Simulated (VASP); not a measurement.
Set up this calculation in VASP 6.6.1, as the native input.

```yaml
Task: single point
Functional: PBE
Dispersion: D3(BJ)
Potentials_or_basis: VASP PAW PBE potentials, release 64 (B, As)
Cutoff: 420 eV
k_mesh: 12 × 12 × 1
Occupations: gaussian, width 0.04 eV
Spin: no spin polarisation
Dipole_correction: yes
Further_INCAR_settings: ALGO = Normal; EDIFF = 1e-06; NBANDS = 11; NELMDL = -8
```

The structure of BAs lies in POSCAR:

```
BAs
1.0
    3.3719663550      0.0000000000      0.0000000000
   -1.6859831775      2.9202085242      0.0000000000
    0.0000000000      0.0000000000     21.0600000000
B As
1 1
Direct
    0.3333333333      0.6666666667      0.6451320145
    0.0000000000      0.0000000000      0.6436362220
```

One way to write it, as run:

INCAR

```
PREC = Accurate
ENCUT = 420
EDIFF = 1E-6
ISMEAR = 0
SIGMA = 0.04
LREAL = F
LASPH = T
NELM = 120
ALGO = Normal
ISIF = 2
LWAVE = F
LCHARG = F
LDIPOL = T
IDIPOL = 3
DIPOL = 0.5 0.5 0.644
GGA = PE
IVDW = 12
NBANDS = 11
GGA_COMPAT = F
NELMDL = -8
```

KPOINTS

```
Automatic mesh
0
Gamma
  12 12 1
```

Potentials or basis: VASP PAW PBE potentials, release 64 (B, As).

Launch:

```sh
$ cat potpaw_PBE.64/B/POTCAR potpaw_PBE.64/As/POTCAR > POTCAR
$ mpirun -np 1 vasp_std > vasp.out
```

Results of the run:

```json
{"Largest force": "0.035 eV/Å", "Band gap on the k mesh": "0.74 eV", "Dispersion energy per atom": "-0.131 eV"}
```

Caveat: semilocal functionals underestimate gaps, and a narrow one can read as zero.

Run time: 49 s on 1 thread of Intel Xeon 8481C, with other jobs on the host, peak memory 0.28 GiB.
